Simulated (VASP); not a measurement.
Set up this calculation in VASP 6.6.1, as the native input.

```yaml
Task: single point
Functional: PBEsol
Potentials_or_basis: VASP PAW PBE potentials, release 64 (Co, Sn_d)
Cutoff: 520 eV
k_mesh: 8 × 8 × 8
Occupations: gaussian, width 0.1 eV
Spin: no spin polarisation
Dipole_correction: no
Further_INCAR_settings: ALGO = Fast; EDIFF = 1e-06; NBANDS = 46
```

The structure of CoSn2 lies in POSCAR:

```
CoSn2
1.0
   -3.1989809944      3.1989809944      2.7557916311
    3.1989809944     -3.1989809944      2.7557916311
    3.1989809944      3.1989809944     -2.7557916311
Co Sn
2 4
Direct
    0.2500000000      0.2500000000      0.0000000000
    0.7500000000      0.7500000000      0.0000000000
    0.6671446525      0.1671446525      0.8342893051
    0.1671446525      0.3328553475      0.5000000000
    0.3328553475      0.8328553475      0.1657106949
    0.8328553475      0.6671446525      0.5000000000
```

One way to write it, as run:

INCAR

```
SYSTEM = CoSn2
PREC     = Accurate       ! precision mode
ENCUT    = 520            ! plane-wave cutoff, eV
EDIFF    = 1E-6           ! SCF threshold, eV
ISMEAR   = 0              ! smearing method
SIGMA    = 0.1            ! smearing width, eV
LREAL    = .False.        ! projectors in reciprocal space
LASPH    = .True.         ! aspherical terms in the spheres
NELM     = 100            ! most SCF steps
ALGO     = Fast           ! electronic algorithm
ISIF     = 2              ! what is computed and relaxed
LWAVE    = .False.        ! write WAVECAR
LCHARG   = .False.        ! write CHGCAR
GGA      = PS             ! functional
NBANDS   = 46             ! bands
```

KPOINTS

```
regular mesh
0
Gamma
  8 8 8
  0 0 0
```

Potentials or basis: VASP PAW PBE potentials, release 64 (Co, Sn_d).

Run with:

```console
$ cat potpaw_PBE.64/Co/POTCAR potpaw_PBE.64/Sn_d/POTCAR > POTCAR
$ mpirun -np 1 vasp_std > vasp.out
```

Results of the run:

```
Pressure               : -6.0 GPa
Largest force          : 0.005 eV/Å
Band gap on the k mesh : zero (bands 37 and 38 overlap by 1.43 eV)
```

Caveat: the cell stands under tension; the PAW data sets were made with another functional, which shifts forces and pressure a little; spin-orbit coupling is left out, which moves the levels of the heavy elements; the run has no spin polarisation.

Wall time 3 min on 1 thread of AMD EPYC 9R45 (Zen 5), with other jobs on the host, peak memory 0.36 GiB.
